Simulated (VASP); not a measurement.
# Ge4P (R-3m) in VASP: single point with PBE

Aim: the single point of Ge4P with PBE.

All numbers are computed with VASP 6.6.1; they aren't measurements. Logs are shortened: lines on timing, memory, paths and dates and some standing lists are left out, and cuts for length are marked.

## Step 1: The cell of the first run

It takes space group R-3m (No. 166, trigonal). Conventional cell: a = 5.783 Å, b = 5.783 Å, c = 11.593 Å, α = 90.00°, β = 90.00°, γ = 120.00°. Within 3.4 Å of Ge (site symmetry 2/m) lie 2 P at 2.55 Å and 6 Ge at 2.89 Å. Within 3.9 Å of Ge (site symmetry -3m) lie 6 Ge at 2.89 Å and 6 P at 3.86 Å. Within 3.4 Å of P (site symmetry -3m) lie 6 Ge at 2.55 Å.

The cell was generated, and may not be a known phase.

## Step 2: Single point, PBE

File INCAR:

```
SYSTEM = Ge4P
  PREC = Accurate
  ENCUT = 520
  EDIFF = 1E-7
  ISMEAR = 0
  SIGMA = 0.1
  LREAL = .FALSE.
  LASPH = .TRUE.
  NELM = 100
  ALGO = Normal
  ISIF = 2
  LWAVE = .FALSE.
  LCHARG = .FALSE.
  GGA = PE
  NBANDS = 38
```

File KPOINTS:

```
Automatic mesh
0
G
  6 6 6
  0 0 0
```

File POSCAR:

```
Ge4P
1.0
    2.8915330655      1.6694273937      3.8644296314
   -2.8915330655      1.6694273937      3.8644296314
    0.0000000000     -3.3388547874      3.8644296314
Ge P
4 1
Direct
    0.0000000000      0.0000000000      0.5000000000
    0.5000000000      0.0000000000      0.0000000000
    0.0000000000      0.5000000000      0.0000000000
    0.5000000000      0.5000000000      0.5000000000
    0.0000000000      0.0000000000      0.0000000000
```

Potentials or basis: VASP PAW PBE potentials, release 64 (Ge_d, P).

Started as:

```bash
cat potpaw_PBE.64/Ge_d/POTCAR potpaw_PBE.64/P/POTCAR > POTCAR
mpirun -np 1 vasp_std > vasp.out
```

OUTCAR:

```text
SYSTEM = Ge4P
   PREC = Accurate
   ENCUT = 520
   EDIFF = 1E-7
   ISMEAR = 0
   LREAL = .FALSE.
   LASPH = .TRUE.
   NELM = 100
   ISIF = 2
   GGA = PE

 ion  position               nearest neighbor table
   1  0.000  0.000  0.500-   5 2.55   5 2.55   3 2.89   2 2.89   3 2.89   2 2.89   4 2.89   4 2.89

   2  0.500  0.000  0.000-   5 2.55   5 2.55   4 2.89   4 2.89   1 2.89   1 2.89   3 2.89   3 2.89

   3  0.000  0.500  0.000-   5 2.55   5 2.55   4 2.89   1 2.89   1 2.89   4 2.89   2 2.89   2 2.89

   4  0.500  0.500  0.500-   2 2.89   3 2.89   2 2.89   3 2.89   1 2.89   1 2.89
   5  0.000  0.000  0.000-   1 2.55   1 2.55   3 2.55   2 2.55   3 2.55   2 2.55

  LATTYP: Found a trigonal (rhomboedric) cell.
 ALAT       =     5.1070311990
 COS(alpha) =     0.3588652751

  Lattice vectors:

 A1 = (   2.8915330655,   1.6694273937,   3.8644296314)
 A2 = (  -2.8915330655,   1.6694273937,   3.8644296314)
 A3 = (   0.0000000000,  -3.3388547874,   3.8644296314)

Analysis of symmetry for initial positions (statically):
=====================================================================
 Subroutine PRICEL returns:
 Original cell was already a primitive cell.

 Routine SETGRP: Setting up the symmetry group for a
 trigonal (rhombohedral) supercell.

 Subroutine GETGRP returns: Found 12 space group operations
 (whereof 12 operations were pure point group operations)
 out of a pool of 12 trial point group operations.

The static configuration has the point symmetry D_3d.

Analysis of symmetry for dynamics (positions and initial velocities):
=====================================================================
 Subroutine PRICEL returns:
 Original cell was already a primitive cell.

 Routine SETGRP: Setting up the symmetry group for a
 trigonal (rhombohedral) supercell.

 Subroutine GETGRP returns: Found 12 space group operations
 (whereof 12 operations were pure point group operations)
 out of a pool of 12 trial point group operations.

The dynamic configuration has the point symmetry D_3d.

 Subroutine INISYM returns: Found 12 space group operations
 (whereof 12 operations are pure point group operations),
 and found     1 'primitive' translations

----------------------------------------------------------------------------------------

                                     Primitive cell

  volume of cell :     111.9264

  direct lattice vectors                    reciprocal lattice vectors
     2.891533065  1.669427394  3.864429631     0.172918652  0.099834630  0.086256800
    -2.891533065  1.669427394  3.864429631    -0.172918652  0.099834630  0.086256800
     0.000000000 -3.338854787  3.864429631     0.000000000 -0.199669261  0.086256800

  length of vectors
     5.107031199  5.107031199  5.107031199     0.217504136  0.217504136  0.217504136

  position of ions in fractional coordinates (direct lattice)
     0.000000000  0.000000000  0.500000000
     0.500000000  1.000000000  0.000000000
     1.000000000  0.500000000  0.000000000
     0.500000000  0.500000000  0.500000000
     0.000000000  0.000000000  0.000000000

  ion indices of the primitive-cell ions
   primitive index   ion index
                 1           1
                 2           2
                 3           3
                 4           4
                 5           5

----------------------------------------------------------------------------------------

 KPOINTS: Automatic mesh

Automatic generation of k-mesh.
 Grid dimensions read from file:
 generate k-points for:    6    6    6

 Generating k-lattice:

  Cartesian coordinates                     Fractional coordinates (reciprocal lattice)
     0.028819775  0.016639105  0.014376133     0.166666667  0.000000000  0.000000000
    -0.028819775  0.016639105  0.014376133     0.000000000  0.166666667  0.000000000
     0.000000000 -0.033278210  0.014376133     0.000000000  0.000000000  0.166666667

  Length of vectors
     0.036250689  0.036250689  0.036250689

  Shift w.r.t. Gamma in fractional coordinates (k-lattice)
     0.000000000  0.000000000  0.000000000

 Subroutine IBZKPT returns following result:
 ===========================================

 Found     32 irreducible k-points:

 Following reciprocal coordinates:
            Coordinates               Weight
  0.000000  0.000000  0.000000      1.000000
  0.166667 -0.000000  0.000000      6.000000
  0.333333 -0.000000  0.000000      6.000000
  0.500000 -0.000000  0.000000      3.000000
  0.166667  0.166667  0.000000      6.000000
  0.333333  0.166667  0.000000     12.000000
[... 16 lines left out ...]
  0.500000  0.500000  0.166667      6.000000
 -0.333333  0.500000  0.166667     12.000000
 [... further k-points ...]
   k-points           NKPTS =     32   k-points in BZ     NKDIM =     32   number of bands    NBANDS=     38
   number of dos      NEDOS =    301   number of ions     NIONS =      5
   total plane-waves  NPLWV =  64000
   dimension x,y,z NGX =    40 NGY =   40 NGZ =   40
   dimension x,y,z NGXF=    80 NGYF=   80 NGZF=   80
   ions per type =               4   1
   NGX,Y,Z   is equivalent  to a cutoff of  13.02, 13.02, 13.02 a.u.
   NGXF,Y,Z  is equivalent  to a cutoff of  26.04, 26.04, 26.04 a.u.
 SYSTEM =  Ge4P
   PREC   = accura    normal or accurate (medium, high low for compatibility)
   ISTART =      0    job   : 0-new  1-cont  2-samecut
   ICHARG =      2    charge: 1-file 2-atom 10-const
   ISPIN  =      1    spin polarized calculation?
   LNONCOLLINEAR =      F non collinear calculations
   LSORBIT =      F    spin-orbit coupling
   LASPH  =      T    aspherical Exc in radial PAW
   ENCUT  =  520.0 eV  38.22 Ry    6.18 a.u.   9.50  9.50  9.50*2*pi/ulx,y,z
   NELM   =    100;   NELMIN=  2; NELMDL= -5     # of ELM steps
   EDIFF  = 0.1E-06   stopping-criterion for ELM
   LREAL  =      F    real-space projection
   EDIFFG = 0.1E-05   stopping-criterion for IOM
   NSW    =      0    number of steps for IOM
   IBRION =     -1    ionic relax: 0-MD 1-quasi-New 2-CG
   NFREE  =      0    steps in history (QN), initial steepest desc. (CG)
   ISIF   =      2    stress and relaxation
   ISYM   =      2    0-nonsym 1-usesym 2-fastsym
   POTIM  = 0.5000    time-step for ionic-motion
   TEBEG  =    0.0;   TEEND  =   0.0 temperature during run
   PSTRESS=    0.0 pullay stress
   NELECT =      61.0000    total number of electrons
   NUPDOWN=      -1.0000    fix difference up-down
   EMIN   =  10.00;   EMAX   =-10.00  energy-range for DOS
   EFERMI =   0.00;   METHOD = LEGACY
   ISMEAR =     0;   SIGMA  =   0.10  broadening in eV -4-tet -1-fermi 0-gaus
   EFERMI_NEDOS =   21; number of points for ismear=-14 and -15
   IALGO  =     38    algorithm
   IMIX   =      4    mixing-type and parameters
     AMIX     =   0.40;   BMIX     =  1.00
     AMIX_MAG =   1.60;   BMIX_MAG =  1.00
  volume/ion in A,a.u.               =      22.39       151.06
  Fermi-wavevector in a.u.,A,eV,Ry     =   1.337234  2.527005 24.329857  1.788194
  Thomas-Fermi vector in A             =   2.465798
   LORBIT       =      0    0 simple, 1 ext, 2 COOP (PROOUT), +10 PAW based schemes
   GGA     = PE    functional components
   LHFCALC =     F    Hartree Fock is set to
   AEXX    =    0.0000 exact exchange contribution
   IVDW    =     0    specifies the selected vdW correction
   LEPSILON=     F    determine dielectric tensor
   LRPA    =     F    only Hartree local field effects (RPA)
 non-spin polarized calculation
 Gauss-broadening in eV      SIGMA  =   0.10
  energy-cutoff  :      520.00
  volume of cell :      111.93
 maximum number of plane-waves:      3045
 NGX is ok and might be reduce to    40

 number of electron      61.0000050 magnetization

 Free energy of the ion-electron system (eV)
  ---------------------------------------------------
  ext. energy  EPLUGINS =         0.00000000
  ---------------------------------------------------
  free energy    TOTEN  =       -20.96800270 eV

  energy without entropy =      -20.96186893  energy(sigma->0) =      -20.96493582

 E-fermi :   5.0015     XC(G=0):  -9.9956

 val. band max:        4.9977218151   @ k =   0.5000   0.3333   0.0000
 cond. band min:       5.1139867474   @ k =   0.5000   0.5000   0.1667
 fundamental gap:      0.1162649323
 Fermi energy:         5.0014534161

 k-point     1 :       0.0000    0.0000    0.0000
  band No.  band energies     occupation
      1     -19.9502      2.00000
      2     -19.9069      2.00000
      3     -19.9069      2.00000
      4     -19.8651      2.00000
      5     -19.8651      2.00000
      6     -19.8149      2.00000
[... 30 lines left out ...]
     37       9.1792      0.00000
     38      10.0232      0.00000

 k-point     2 :       0.1667   -0.0000    0.0000
  band No.  band energies     occupation
      1     -19.9477      2.00000
      2     -19.9066      2.00000
      3     -19.9060      2.00000
      4     -19.8614      2.00000
      5     -19.8582      2.00000
      6     -19.8089      2.00000
[... 30 lines left out ...]
     37       9.3556      0.00000
     38       9.8995      0.00000

 k-point     3 :       0.3333   -0.0000    0.0000
  band No.  band energies     occupation
      1     -19.9427      2.00000
      2     -19.9059      2.00000
      3     -19.9042      2.00000
      4     -19.8533      2.00000
      5     -19.8426      2.00000
      6     -19.7984      2.00000
[... 30 lines left out ...]
     37      10.0046      0.00000
     38      10.1097      0.00000

 k-point     4 :       0.5000   -0.0000    0.0000
  band No.  band energies     occupation
      1     -19.9403      2.00000
      2     -19.9056      2.00000
      3     -19.9033      2.00000
      4     -19.8487      2.00000
      5     -19.8333      2.00000
      6     -19.7971      2.00000
[... 30 lines left out ...]
     37      10.1608      0.00000
     38      11.2950      0.00000
[... 703 lines left out ...]
      4     -19.8472      2.00000
      5     -19.8370      2.00000
      6     -19.7886      2.00000
[... 30 lines left out ...]
     37       9.3721      0.00000
     38      10.2245      0.00000

 k-point    23 :       0.5000    0.5000    0.1667
  band No.  band energies     occupation
      1     -19.9424      2.00000
      2     -19.9055      2.00000
      3     -19.9042      2.00000
      4     -19.8531      2.00000
      5     -19.8424      2.00000
      6     -19.7976      2.00000
[... 30 lines left out ...]
     37       9.4901      0.00000
     38      10.7710      0.00000

 k-point    24 :      -0.3333    0.5000    0.1667
  band No.  band energies     occupation
      1     -19.9398      2.00000
      2     -19.9049      2.00000
      3     -19.9038      2.00000
      4     -19.8472      2.00000
      5     -19.8368      2.00000
      6     -19.7883      2.00000
[... 30 lines left out ...]
     37       8.8742      0.00000
     38       9.9620      0.00000

 [... further k-points ...]

------------------------ aborting loop because EDIFF is reached ----------------------------------------

  FORCE on cell =-STRESS in cart. coord.  units (eV):
  Direction    XX          YY          ZZ          XY          YZ          ZX
  --------------------------------------------------------------------------------------
  -------------------------------------------------------------------------------------
  Total        0.2425086      0.2425086     -0.2122633      0.0000000     -0.0000000      0.0000000
  in kB        3.4714063      3.4714063     -3.0384568      0.0000000     -0.0000000      0.0000000
  external PRESSURE =       1.3014520 kB  Pullay stress =       0.0000000 kB

 VOLUME and BASIS-vectors are now :
 -----------------------------------------------------------------------------
  energy-cutoff  :      520.00
  volume of cell :      111.93
      direct lattice vectors                 reciprocal lattice vectors
     2.891533065  1.669427394  3.864429631     0.172918652  0.099834630  0.086256800
    -2.891533065  1.669427394  3.864429631    -0.172918652  0.099834630  0.086256800
     0.000000000 -3.338854787  3.864429631     0.000000000 -0.199669261  0.086256800

 POSITION                                       TOTAL-FORCE (eV/Angst)
 -----------------------------------------------------------------------------------
      0.00000     -1.66943      1.93221         0.000000     -0.000000      0.000000
      1.44577      0.83471      1.93221        -0.000000      0.000000      0.000000
     -1.44577      0.83471      1.93221        -0.000000     -0.000000     -0.000000
      0.00000      0.00000      5.79664        -0.000000      0.000000      0.000000
      0.00000      0.00000      0.00000        -0.000000     -0.000000     -0.000000
 -----------------------------------------------------------------------------------
    total drift:                               -0.000000      0.000000     -0.000000

  FREE ENERGIE OF THE ION-ELECTRON SYSTEM (eV)
  ---------------------------------------------------
  free  energy   TOTEN  =       -20.9680026998 eV

  energy  without entropy=      -20.9618689327  energy(sigma->0) =      -20.96493582
```

It took 87 s on 1 thread of Intel Xeon 6975P-C (Granite Rapids), shared host; peak memory 0.27 GiB.

Results:

```yaml
Free_energy: -20.9680 eV
Pressure: 0.1 GPa
Band_gap_on_the_k_mesh: zero (an odd number of electrons rules out a gap without spin polarisation)
```

Caveat: an odd number of electrons without spin polarisation forces a metal; a magnetic or distorted state may lie lower.

The gap in the log of VASP goes by the Fermi energy; the results here count the filled bands.